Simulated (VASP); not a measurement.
# ThTe2 (Fm-3m) in VASP: further runs

ThTe2 is run at these levels: PBE; tasks: single point.

Everything below comes from runs of VASP 6.6.1. Logs are shortened: lines on timing, memory, paths and dates and some standing lists are left out, and cuts for length are marked.

## 1. The cell of the first run

Symmetry: Fm-3m, No. 225, cubic system. The conventional cell has a = 7.445 Å, b = 7.445 Å, c = 7.445 Å, α = 90.00°, β = 90.00°, γ = 90.00°. Within 4.2 Å of Th (site symmetry m-3m) lie 8 Te at 3.22 Å. Te (site symmetry -43m) has 4 Th at 3.22 Å and 6 Te at 3.72 Å within 4.2 Å.

## 2. Single point, PBE (34.38 Å³/atom)

The input, INCAR:

```
SYSTEM = ThTe2
PREC = Accurate ; ENCUT = 500
EDIFF = 1E-6 ; ISMEAR = 0
SIGMA = 0.05 ; LREAL = .False.
LASPH = .True. ; NELM = 200
ALGO = Normal ; ISIF = 2
LWAVE = .False. ; LCHARG = .False.
GGA = PE ; NBANDS = 19
GGA_COMPAT = .False. ; LMAXMIX = 6
```

The input, KPOINTS:

```
regular mesh
0
Gamma
  6 6 6
  0 0 0
```

The input, POSCAR:

```
ThTe2
1.0
    0.0000000000      3.7223515300      3.7223515300
    3.7223515300      0.0000000000      3.7223515300
    3.7223515300      3.7223515300      0.0000000000
Th Te
1 2
Direct
    0.0000000000      0.0000000000      0.0000000000
    0.2500000000      0.2500000000      0.2500000000
    0.7500000000      0.7500000000      0.7500000000
```

Potentials or basis: VASP PAW PBE potentials, release 64 (Th, Te).

On the command line:

```sh
$ cat potpaw_PBE.64/Th/POTCAR potpaw_PBE.64/Te/POTCAR > POTCAR
$ mpirun -np 1 vasp_std > vasp.out
```

OUTCAR:

```text
SYSTEM = ThTe2
   PREC = Accurate
   ENCUT = 500
   EDIFF = 1E-6
   ISMEAR = 0
   LREAL = .False.
   LASPH = .True.
   NELM = 200
   ISIF = 2
   GGA = PE

 ion  position               nearest neighbor table
   1  0.000  0.000  0.000-   3 3.22   3 3.22   3 3.22   2 3.22   2 3.22   2 3.22   3 3.22   2 3.22

   2  0.250  0.250  0.250-   1 3.22   1 3.22   1 3.22   1 3.22
   3  0.750  0.750  0.750-   1 3.22   1 3.22   1 3.22   1 3.22

  LATTYP: Found a face centered cubic cell.
 ALAT       =     7.4447030600

  Lattice vectors:

 A1 = (   0.0000000000,   3.7223515300,   3.7223515300)
 A2 = (   3.7223515300,   0.0000000000,   3.7223515300)
 A3 = (   3.7223515300,   3.7223515300,   0.0000000000)

Analysis of symmetry for initial positions (statically):
=====================================================================
 Subroutine PRICEL returns:
 Original cell was already a primitive cell.

 Routine SETGRP: Setting up the symmetry group for a
 face centered cubic supercell.

 Subroutine GETGRP returns: Found 48 space group operations
 (whereof 48 operations were pure point group operations)
 out of a pool of 48 trial point group operations.

The static configuration has the point symmetry O_h .

Analysis of symmetry for dynamics (positions and initial velocities):
=====================================================================
 Subroutine PRICEL returns:
 Original cell was already a primitive cell.

 Routine SETGRP: Setting up the symmetry group for a
 face centered cubic supercell.

 Subroutine GETGRP returns: Found 48 space group operations
 (whereof 48 operations were pure point group operations)
 out of a pool of 48 trial point group operations.

The dynamic configuration has the point symmetry O_h .

 Subroutine INISYM returns: Found 48 space group operations
 (whereof 48 operations are pure point group operations),
 and found     1 'primitive' translations

----------------------------------------------------------------------------------------

                                     Primitive cell

  volume of cell :     103.1531

  direct lattice vectors                    reciprocal lattice vectors
     0.000000000  3.722351530  3.722351530    -0.134323692  0.134323692  0.134323692
     3.722351530  0.000000000  3.722351530     0.134323692 -0.134323692  0.134323692
     3.722351530  3.722351530  0.000000000     0.134323692  0.134323692 -0.134323692

  length of vectors
     5.264200018  5.264200018  5.264200018     0.232655459  0.232655459  0.232655459

  position of ions in fractional coordinates (direct lattice)
     0.000000000  0.000000000  0.000000000
     0.250000000  0.250000000  0.250000000
     0.750000000  0.750000000  0.750000000

  ion indices of the primitive-cell ions
   primitive index   ion index
                 1           1
                 2           2
                 3           3

----------------------------------------------------------------------------------------

 KPOINTS: regular mesh

Automatic generation of k-mesh.
 Grid dimensions read from file:
 generate k-points for:    6    6    6

 Generating k-lattice:

  Cartesian coordinates                     Fractional coordinates (reciprocal lattice)
    -0.022387282  0.022387282  0.022387282     0.166666667  0.000000000  0.000000000
     0.022387282 -0.022387282  0.022387282     0.000000000  0.166666667  0.000000000
     0.022387282  0.022387282 -0.022387282     0.000000000  0.000000000  0.166666667

  Length of vectors
     0.038775910  0.038775910  0.038775910

  Shift w.r.t. Gamma in fractional coordinates (k-lattice)
     0.000000000  0.000000000  0.000000000

 Subroutine IBZKPT returns following result:
 ===========================================

 Found     16 irreducible k-points:

 Following reciprocal coordinates:
            Coordinates               Weight
  0.000000  0.000000  0.000000      1.000000
  0.166667  0.000000  0.000000      8.000000
  0.333333  0.000000  0.000000      8.000000
  0.500000  0.000000  0.000000      4.000000
  0.166667  0.166667  0.000000      6.000000
  0.333333  0.166667  0.000000     24.000000
[... 8 lines left out ...]
 -0.333333  0.333333  0.166667     24.000000
 -0.333333  0.500000  0.166667     12.000000
   k-points           NKPTS =     16   k-points in BZ     NKDIM =     16   number of bands    NBANDS=     19
   number of dos      NEDOS =    301   number of ions     NIONS =      3
   total plane-waves  NPLWV =  64000
   dimension x,y,z NGX =    40 NGY =   40 NGZ =   40
   dimension x,y,z NGXF=    80 NGYF=   80 NGZF=   80
   ions per type =               1   2
   NGX,Y,Z   is equivalent  to a cutoff of  12.63, 12.63, 12.63 a.u.
   NGXF,Y,Z  is equivalent  to a cutoff of  25.26, 25.26, 25.26 a.u.
 SYSTEM =  ThTe2
   PREC   = accura    normal or accurate (medium, high low for compatibility)
   ISTART =      0    job   : 0-new  1-cont  2-samecut
   ICHARG =      2    charge: 1-file 2-atom 10-const
   ISPIN  =      1    spin polarized calculation?
   LNONCOLLINEAR =      F non collinear calculations
   LSORBIT =      F    spin-orbit coupling
   LASPH  =      T    aspherical Exc in radial PAW
   ENCUT  =  500.0 eV  36.75 Ry    6.06 a.u.   9.60  9.60  9.60*2*pi/ulx,y,z
   NELM   =    200;   NELMIN=  2; NELMDL= -5     # of ELM steps
   EDIFF  = 0.1E-05   stopping-criterion for ELM
   LREAL  =      F    real-space projection
   EDIFFG = 0.1E-04   stopping-criterion for IOM
   NSW    =      0    number of steps for IOM
   IBRION =     -1    ionic relax: 0-MD 1-quasi-New 2-CG
   NFREE  =      0    steps in history (QN), initial steepest desc. (CG)
   ISIF   =      2    stress and relaxation
   ISYM   =      2    0-nonsym 1-usesym 2-fastsym
   POTIM  = 0.5000    time-step for ionic-motion
   TEBEG  =    0.0;   TEEND  =   0.0 temperature during run
   PSTRESS=    0.0 pullay stress
   NELECT =      24.0000    total number of electrons
   NUPDOWN=      -1.0000    fix difference up-down
   EMIN   =  10.00;   EMAX   =-10.00  energy-range for DOS
[... 5 lines left out ...]
     AMIX     =   0.40;   BMIX     =  1.00
     AMIX_MAG =   1.60;   BMIX_MAG =  1.00
  volume/ion in A,a.u.               =      34.38       232.04
  Fermi-wavevector in a.u.,A,eV,Ry     =   1.006896  1.902757 13.794119  1.013839
  Thomas-Fermi vector in A             =   2.139667
   LORBIT       =      0    0 simple, 1 ext, 2 COOP (PROOUT), +10 PAW based schemes
   GGA     = PE    functional components
   LHFCALC =     F    Hartree Fock is set to
   AEXX    =    0.0000 exact exchange contribution
   IVDW    =     0    specifies the selected vdW correction
   LEPSILON=     F    determine dielectric tensor
   LRPA    =     F    only Hartree local field effects (RPA)
 non-spin polarized calculation
 Gauss-broadening in eV      SIGMA  =   0.05
  energy-cutoff  :      500.00
  volume of cell :      103.15
 maximum number of plane-waves:      2685
 NGX is ok and might be reduce to    40
   NGX = 19   NGY = 19   NGZ = 19

 number of electron      23.9999998 magnetization

 Free energy of the ion-electron system (eV)
  ---------------------------------------------------
  ext. energy  EPLUGINS =         0.00000000
  ---------------------------------------------------
  free energy    TOTEN  =       -17.11955510 eV

  energy without entropy =      -17.11955510  energy(sigma->0) =      -17.11955510

 E-fermi :   6.3459     XC(G=0):  -9.3373

 val. band max:        6.0169361553   @ k =   0.5000   0.5000   0.0000
 cond. band min:       6.8050821324   @ k =   0.5000   0.5000   0.0000
 fundamental gap:      0.7881459771
 Fermi energy:         6.3459180938

 k-point     1 :       0.0000    0.0000    0.0000
  band No.  band energies     occupation
      1     -33.7501      2.00000
      2     -11.6881      2.00000
      3     -11.6881      2.00000
      4     -11.6881      2.00000
      5      -5.6711      2.00000
      6      -3.4097      2.00000
[... 11 lines left out ...]
     18       8.6123      0.00000
     19       9.0513      0.00000

 k-point     2 :       0.1667    0.0000    0.0000
  band No.  band energies     occupation
      1     -33.7497      2.00000
      2     -11.7369      2.00000
      3     -11.6931      2.00000
      4     -11.6931      2.00000
      5      -5.4508      2.00000
      6      -3.6223      2.00000
[... 11 lines left out ...]
     18       8.4413      0.00000
     19       8.6316      0.00000

 k-point     3 :       0.3333    0.0000    0.0000
  band No.  band energies     occupation
      1     -33.7487      2.00000
      2     -11.8292      2.00000
      3     -11.7032      2.00000
      4     -11.7032      2.00000
      5      -4.9865      2.00000
      6      -3.9651      2.00000
[... 11 lines left out ...]
     18       8.2679      0.00000
     19       8.7286      0.00000

 k-point     4 :       0.5000    0.0000    0.0000
  band No.  band energies     occupation
      1     -33.7483      2.00000
      2     -11.8730      2.00000
      3     -11.7082      2.00000
      4     -11.7082      2.00000
      5      -4.7544      2.00000
      6      -4.0862      2.00000
[... 11 lines left out ...]
     18       8.2718      0.00000
     19       8.6563      0.00000

 k-point     5 :       0.1667    0.1667    0.0000
  band No.  band energies     occupation
      1     -33.7495      2.00000
      2     -11.7428      2.00000
      3     -11.7000      2.00000
      4     -11.7000      2.00000
      5      -5.3712      2.00000
      6      -3.6871      2.00000
[... 11 lines left out ...]
     18       8.5857      0.00000
     19       8.6986      0.00000
[... 158 lines left out ...]
      2     -11.8921      2.00000
      3     -11.7355      2.00000
      4     -11.7355      2.00000
      5      -4.3137      2.00000
      6      -4.2387      2.00000
[... 11 lines left out ...]
     18       8.2414      0.00000
     19       8.4404      0.00000

 k-point    14 :       0.5000    0.3333    0.1667
  band No.  band energies     occupation
      1     -33.7481      2.00000
      2     -11.8350      2.00000
      3     -11.7569      2.00000
      4     -11.7191      2.00000
      5      -4.5907      2.00000
      6      -4.1646      2.00000
[... 11 lines left out ...]
     18       8.2937      0.00000
     19       8.3192      0.00000

 k-point    15 :      -0.3333    0.3333    0.1667
  band No.  band energies     occupation
      1     -33.7478      2.00000
      2     -11.8328      2.00000
      3     -11.7890      2.00000
      4     -11.7259      2.00000
      5      -4.4024      2.00000
      6      -4.2295      2.00000
[... 11 lines left out ...]
     18       8.2325      0.00000
     19       8.3181      0.00000

 k-point    16 :      -0.3333    0.5000    0.1667
  band No.  band energies     occupation
      1     -33.7477      2.00000
      2     -11.8539      2.00000
      3     -11.7757      2.00000
      4     -11.7359      2.00000
      5      -4.2948      2.00000
      6      -4.2573      2.00000
[... 11 lines left out ...]
     18       8.2341      0.00000
     19       8.3403      0.00000

------------------------ aborting loop because EDIFF is reached ----------------------------------------

  FORCE on cell =-STRESS in cart. coord.  units (eV):
  Direction    XX          YY          ZZ          XY          YZ          ZX
  --------------------------------------------------------------------------------------
  -------------------------------------------------------------------------------------
  Total        1.5789677      1.5789677      1.5789677      0.0000000     -0.0000000      0.0000000
  in kB       24.5245852     24.5245852     24.5245852      0.0000000     -0.0000000      0.0000000
  external PRESSURE =      24.5245852 kB  Pullay stress =       0.0000000 kB

 VOLUME and BASIS-vectors are now :
 -----------------------------------------------------------------------------
  energy-cutoff  :      500.00
  volume of cell :      103.15
      direct lattice vectors                 reciprocal lattice vectors
     0.000000000  3.722351530  3.722351530    -0.134323692  0.134323692  0.134323692
     3.722351530  0.000000000  3.722351530     0.134323692 -0.134323692  0.134323692
     3.722351530  3.722351530  0.000000000     0.134323692  0.134323692 -0.134323692

 POSITION                                       TOTAL-FORCE (eV/Angst)
 -----------------------------------------------------------------------------------
      0.00000      0.00000      0.00000         0.000000      0.000000      0.000000
      1.86118      1.86118      1.86118        -0.000000     -0.000000     -0.000000
      5.58353      5.58353      5.58353         0.000000      0.000000      0.000000
 -----------------------------------------------------------------------------------
    total drift:                               -0.000000      0.000000      0.000000

  FREE ENERGIE OF THE ION-ELECTRON SYSTEM (eV)
  ---------------------------------------------------
  free  energy   TOTEN  =       -17.1195550966 eV

  energy  without entropy=      -17.1195550966  energy(sigma->0) =      -17.11955510
```

Wall time 24 s (1 thread of Intel Xeon 6975P-C (Granite Rapids), shared host); peak memory 0.25 GiB.

Results:

```yaml
Free_energy: -17.1196 eV
Pressure: 2.5 GPa
Band_gap_on_the_k_mesh: 0.79 eV
```

Levels at points of the mesh, in eV from the valence-band top:
```tsv
k point	band 8	band 9	band 10	band 11	band 12	band 13	band 14	band 15	band 16	band 17
(0.00, 0.00, 0.00)	-3.89	-3.89	-0.46	-0.46	-0.46	1.03	1.03	2.24	2.24	2.24
(0.50, 0.00, 0.00)	-3.14	-2.50	-2.05	-1.64	-1.64	1.58	1.58	1.75	2.08	2.08
(0.50, 0.50, 0.00)	-2.89	-2.89	-0.99	-0.99	0.00	0.79	1.72	2.04	2.04	2.17
```

Caveat: spin-orbit coupling is left out, which moves the levels of the heavy elements.

## 3. Single point, PBE (33.85 Å³/atom)

This run uses another cell than the first one, of 33.85 Å³/atom.

The input, INCAR:

```
SYSTEM = ThTe2
ALGO     = Normal         ! electronic algorithm
EDIFF    = 1E-6           ! SCF threshold, eV
ENCUT    = 500            ! plane-wave cutoff, eV
GGA      = PE             ! functional
GGA_COMPAT= .False.      
ISIF     = 2              ! what is computed and relaxed
ISMEAR   = 0              ! smearing method
LASPH    = .True.         ! aspherical terms in the spheres
LCHARG   = .False.        ! write CHGCAR
LMAXMIX  = 6              ! l up to which the mixer works
LREAL    = .False.        ! projectors in reciprocal space
LWAVE    = .False.        ! write WAVECAR
NBANDS   = 19             ! bands
NELM     = 200            ! most SCF steps
PREC     = Accurate       ! precision mode
SIGMA    = 0.05           ! smearing width, eV
```

The input, KPOINTS:

```
k-points
0
Gamma
  6 6 6
  0 0 0
```

The input, POSCAR:

```
ThTe2
1.0
    0.0000000000      3.7028624214      3.7028624214
    3.7028624214      0.0000000000      3.7028624214
    3.7028624214      3.7028624214      0.0000000000
Th Te
1 2
Direct
    0.0000000000      0.0000000000      0.0000000000
    0.2500000000      0.2500000000      0.2500000000
    0.7500000000      0.7500000000      0.7500000000
```

Potentials or basis: VASP PAW PBE potentials, release 64 (Th, Te).

On the command line:

```sh
$ cat potpaw_PBE.64/Th/POTCAR potpaw_PBE.64/Te/POTCAR > POTCAR
$ mpirun -np 1 vasp_std > vasp.out
```

It took 24 s on 1 thread of Intel Xeon 6975P-C (Granite Rapids), shared host; peak memory 0.26 GiB.

Results (log left out):

```
Free energy            : -17.0894 eV
Pressure               : 3.5 GPa
Band gap on the k mesh : 0.77 eV
```

Levels at points of the mesh, in eV from the valence-band top:
| k point | band 8 | band 9 | band 10 | band 11 | band 12 | band 13 | band 14 | band 15 | band 16 | band 17 |
| --- | --- | --- | --- | --- | --- | --- | --- | --- | --- | --- |
| (0.00, 0.00, 0.00) | -3.96 | -3.96 | -0.47 | -0.47 | -0.47 | 1.00 | 1.00 | 2.28 | 2.28 | 2.28 |
| (0.50, 0.00, 0.00) | -3.21 | -2.52 | -2.09 | -1.66 | -1.66 | 1.57 | 1.57 | 1.77 | 2.12 | 2.12 |
| (0.50, 0.50, 0.00) | -2.93 | -2.93 | -1.01 | -1.01 | 0.00 | 0.77 | 1.73 | 2.08 | 2.08 | 2.18 |

Caveat: the cell stands under pressure; spin-orbit coupling is left out, which moves the levels of the heavy elements. A k mesh can miss the band edges.

## 4. Single point, PBE (35.10 Å³/atom)

This run uses another cell than the first one, of 35.10 Å³/atom.

The input, INCAR:

```
ALGO = Normal
EDIFF = 1E-6
ENCUT = 500
GGA = PE
GGA_COMPAT = F
ISIF = 2
ISMEAR = 0
LASPH = T
LCHARG = T
LELF = T
LMAXMIX = 6
LREAL = F
LVHAR = T
LWAVE = F
NBANDS = 19
NELM = 200
PREC = Accurate
SIGMA = 0.05
```

The input, KPOINTS:

```
k-points
0
Gamma
  6 6 6
```

The input, POSCAR:

```
ThTe2
1.0
    0.0000000000      3.7480237311      3.7480237311
    3.7480237311      0.0000000000      3.7480237311
    3.7480237311      3.7480237311      0.0000000000
Th Te
1 2
Direct
    0.0000000000      0.0000000000      0.0000000000
    0.2500000000      0.2500000000      0.2500000000
    0.7500000000      0.7500000000      0.7500000000
```

On the command line:

```sh
$ cat potpaw_PBE.64/Th/POTCAR potpaw_PBE.64/Te/POTCAR > POTCAR
$ mpirun -np 1 vasp_std > vasp.out
```

Wall time 25 s (1 thread of Intel Xeon 6975P-C (Granite Rapids), shared host); peak memory 0.25 GiB.

Results (log left out):

| Property | Result |
| --- | --- |
| Free energy | -17.1436 eV |
| Pressure | 1.1 GPa |
| Band gap on the k mesh | 0.81 eV |

Levels at points of the mesh, in eV from the valence-band top:
| k point | band 9 | band 10 | band 11 | band 12 | band 13 | band 14 | band 15 | band 16 |
| --- | --- | --- | --- | --- | --- | --- | --- | --- |
| (0.00, 0.00, 0.00) | -3.79 | -0.44 | -0.44 | -0.44 | 1.06 | 1.06 | 2.18 | 2.18 |
| (0.50, 0.00, 0.00) | -2.47 | -2.01 | -1.61 | -1.61 | 1.59 | 1.59 | 1.73 | 2.03 |
| (0.50, 0.50, 0.00) | -2.84 | -0.96 | -0.96 | 0.00 | 0.81 | 1.70 | 2.00 | 2.00 |

Caveat: spin-orbit coupling is left out, which moves the levels of the heavy elements.

(Part 1 of 2 ends here.)
